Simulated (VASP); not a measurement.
# Ta in VASP: a series of runs, part 2 of 2

VASP 6.6.1. Earlier steps stand in the parts before.

### 3 Single point, PBE

The input, INCAR:

```
SYSTEM = Ta
PREC = Accurate
ENCUT = 400
EDIFF = 1E-6
ISMEAR = -1
SIGMA = 0.05
LREAL = .FALSE.
LASPH = .TRUE.
NELM = 120
ALGO = Normal
ISIF = 2
LWAVE = .FALSE.
LCHARG = .FALSE.
GGA = PE
NBANDS = 48
GGA_COMPAT = .FALSE.
```

The input, KPOINTS:

```
regular mesh
0
G
  2 2 2
  0 0 0
```

The input, POSCAR:

```
Ta
1.0
   -3.3025600000      3.3025600000      3.3025600000
    3.3025600000     -3.3025600000      3.3025600000
    3.3025600000      3.3025600000     -3.3025600000
Ta
7
Direct
    0.0000000000      0.0000000000      0.4563829272
    0.0000000000      0.5355434875      0.0181266957
    0.0000000000      0.5184353956      0.5144054915
    0.5355434875      0.0000000000      0.0181266957
    0.5184353956      0.0000000000      0.5144054915
    0.4815646044      0.4815646044     -0.0040299041
    0.4644565125      0.4644565125      0.4825832082
```

Potentials or basis: VASP PAW PBE potentials, release 64 (Ta_pv).

Run with:

```console
cat potpaw_PBE.64/Ta_pv/POTCAR > POTCAR
mpirun -np 1 vasp_std > vasp.out
```

OUTCAR:

```text
SYSTEM = Ta
   PREC = Accurate
   ENCUT = 400
   EDIFF = 1E-6
   ISMEAR = -1
   LREAL = .FALSE.
   LASPH = .TRUE.
   NELM = 120
   ISIF = 2
   GGA = PE

 ion  position               nearest neighbor table
   1  0.000  0.000  0.456-   5 2.87   3 2.87   6 2.87   3 2.88   5 2.88   6 2.88   7 2.98   4 2.98
                             2 2.98
   2  0.000  0.536  0.018-   5 2.83   6 2.83   3 2.85   3 2.87   5 2.91   6 2.91   1 2.98   4 3.32
                             7 3.32   4 3.32   7 3.32
   3  0.000  0.518  0.514-   4 2.83   7 2.83   2 2.85   1 2.87   2 2.87   1 2.88   4 2.91   7 2.91
                             6 3.31   5 3.31   5 3.31   6 3.31
   4  0.536  0.000  0.018-   3 2.83   6 2.83   5 2.85   5 2.87   6 2.91   3 2.91   1 2.98   7 3.32
                             7 3.32   2 3.32   2 3.32
   5  0.518  0.000  0.514-   2 2.83   7 2.83   4 2.85   1 2.87   4 2.87   1 2.88   2 2.91   7 2.91
                             6 3.31   3 3.31   3 3.31   6 3.31
   6  0.482  0.482  0.996-   2 2.83   4 2.83   7 2.85   1 2.87   7 2.87   1 2.88   4 2.91   2 2.91
                             3 3.31   5 3.31   5 3.31   3 3.31
   7  0.464  0.464  0.483-   3 2.83   5 2.83   6 2.85   6 2.87   3 2.91   5 2.91   1 2.98   4 3.32
                             4 3.32   2 3.32   2 3.32

  LATTYP: Found a body centered cubic cell.
 ALAT       =     6.6051200000

  Lattice vectors:

 A1 = (  -3.3025600000,   3.3025600000,   3.3025600000)
 A2 = (   3.3025600000,  -3.3025600000,   3.3025600000)
 A3 = (   3.3025600000,   3.3025600000,  -3.3025600000)

Analysis of symmetry for initial positions (statically):
=====================================================================
 Subroutine PRICEL returns:
 Original cell was already a primitive cell.

 Routine SETGRP: Setting up the symmetry group for a
 body centered cubic supercell.

 Subroutine GETGRP returns: Found  6 space group operations
 (whereof  6 operations were pure point group operations)
 out of a pool of 48 trial point group operations.

The static configuration has the point symmetry C_3v.

Analysis of symmetry for dynamics (positions and initial velocities):
[... 126 lines left out ...]
   LHFCALC =     F    Hartree Fock is set to
   AEXX    =    0.0000 exact exchange contribution
   IVDW    =     0    specifies the selected vdW correction
   LEPSILON=     F    determine dielectric tensor
   LRPA    =     F    only Hartree local field effects (RPA)
 non-spin polarized calculation
  energy-cutoff  :      400.00
  volume of cell :      144.08
 maximum number of plane-waves:      2659
 NGX is ok and might be reduce to    40

 number of electron      77.0000000 magnetization

 Free energy of the ion-electron system (eV)
  ---------------------------------------------------
  ext. energy  EPLUGINS =         0.00000000
  ---------------------------------------------------
  free energy    TOTEN  =       -80.04203950 eV

  energy without entropy =      -80.00131872  energy(sigma->0) =      -80.02167911

 E-fermi :   4.5935     XC(G=0): -11.8036

 val. band max:        4.3947124968   @ k =   0.0000   0.0000   0.5000
 cond. band min:       4.6495795827   @ k =   0.0000   0.0000   0.5000
 fundamental gap:      0.2548670859
 Fermi energy:         4.5935338167

 k-point     1 :       0.0000    0.0000    0.0000
  band No.  band energies     occupation
      1     -29.9982      2.00000
      2     -29.9982      2.00000
      3     -29.9429      2.00000
      4     -29.9013      2.00000
      5     -29.8709      2.00000
      6     -29.8709      2.00000
[... 193 lines left out ...]
     47       6.1717      0.00000
     48       6.1717      0.00000

------------------------ aborting loop because EDIFF is reached ----------------------------------------

  FORCE on cell =-STRESS in cart. coord.  units (eV):
  Direction    XX          YY          ZZ          XY          YZ          ZX
  --------------------------------------------------------------------------------------
  -------------------------------------------------------------------------------------
  Total       -3.9472916     -3.9472916     -3.9472916      0.9800072     -0.9800072     -0.9800072
  in kB      -43.8932414    -43.8932414    -43.8932414     10.8975206    -10.8975206    -10.8975206
  external PRESSURE =     -43.8932414 kB  Pullay stress =       0.0000000 kB

 VOLUME and BASIS-vectors are now :
 -----------------------------------------------------------------------------
  energy-cutoff  :      400.00
  volume of cell :      144.08
      direct lattice vectors                 reciprocal lattice vectors
    -3.302560000  3.302560000  3.302560000     0.000000000  0.151397704  0.151397704
     3.302560000 -3.302560000  3.302560000     0.151397704  0.000000000  0.151397704
     3.302560000  3.302560000 -3.302560000     0.151397704  0.151397704  0.000000000

 POSITION                                       TOTAL-FORCE (eV/Angst)
 -----------------------------------------------------------------------------------
      1.50723      1.50723     -1.50723        -0.000667     -0.000667      0.000667
      1.82853     -1.70880      1.70880         0.004676      0.007165     -0.007165
      3.41102     -0.01331      0.01331        -0.011928     -0.003205      0.003205
     -1.70880      1.82853      1.70880         0.007165      0.004676     -0.007165
     -0.01331      3.41102      0.01331        -0.003205     -0.011928      0.003205
      3.28925      3.28925     -0.10846        -0.003205     -0.003205      0.011928
      1.59376      1.59376      1.47403         0.007165      0.007165     -0.004676
 -----------------------------------------------------------------------------------
    total drift:                               -0.000103     -0.000103      0.000102

  FREE ENERGIE OF THE ION-ELECTRON SYSTEM (eV)
  ---------------------------------------------------
  free  energy   TOTEN  =       -80.0420394995 eV

  energy  without entropy=      -80.0013187225  energy(sigma->0) =      -80.02167911
```

stdout:

```text
POSCAR found type information on POSCAR Ta
 POSCAR found :  1 types and       7 ions
 scaLAPACK will be used
 LDA part: xc-table for (Slater+PW92), standard interpolation
 POSCAR, INCAR and KPOINTS ok, starting setup
 FFT: planning ... GRIDC
 FFT: planning ... GRID_SOFT
 FFT: planning ... GRID
 WAVECAR not read
 entering main loop
```

Run time: 34 s. Hardware: 1 thread of Intel Xeon 8481C, shared host; peak memory 0.23 GiB.

What came out:

| Property | Result |
| --- | --- |
| Free energy | -80.0420 eV |
| Pressure | -4.4 GPa |
| Largest force | 0.013 eV/Å |
| Band gap on the k mesh | zero (an odd number of electrons rules out a gap without spin polarisation) |

Forces in eV/Å, atoms in the order of the input:
```
Ta  -0.001 -0.001  0.001
Ta   0.005  0.007 -0.007
Ta  -0.012 -0.003  0.003
Ta   0.007  0.005 -0.007
Ta  -0.003 -0.012  0.003
Ta  -0.003 -0.003  0.012
Ta   0.007  0.007 -0.005
```

Levels at points of the mesh, in eV from the Fermi level:
| k point | band 34 | band 35 | band 36 | band 37 | band 38 | band 39 | band 40 | band 41 | band 42 | band 43 |
| --- | --- | --- | --- | --- | --- | --- | --- | --- | --- | --- |
| (0.00, 0.00, 0.00) | -0.53 | -0.47 | -0.47 | 1.30 | 1.40 | 1.40 | 1.53 | 1.53 | 1.56 | 2.30 |
| (0.50, 0.00, 0.00) | -1.12 | -0.74 | -0.74 | -0.71 | -0.62 | -0.26 | 0.11 | 0.45 | 0.82 | 1.16 |
| (0.00, 0.00, 0.50) | -1.04 | -0.80 | -0.71 | -0.67 | -0.63 | -0.20 | 0.06 | 0.20 | 0.81 | 1.19 |
| (0.50, 0.50, 0.50) | -0.93 | -0.82 | -0.79 | -0.79 | 0.35 | 0.35 | 0.97 | 0.99 | 0.99 | 1.05 |

Caveat: the k points lie up to 0.67 Å⁻¹ apart, too coarse for converged energies and pressures of a metal; spin-orbit coupling is left out, which moves the levels of the heavy elements.

The gap in the log of VASP goes by the Fermi energy; the results here count the filled bands.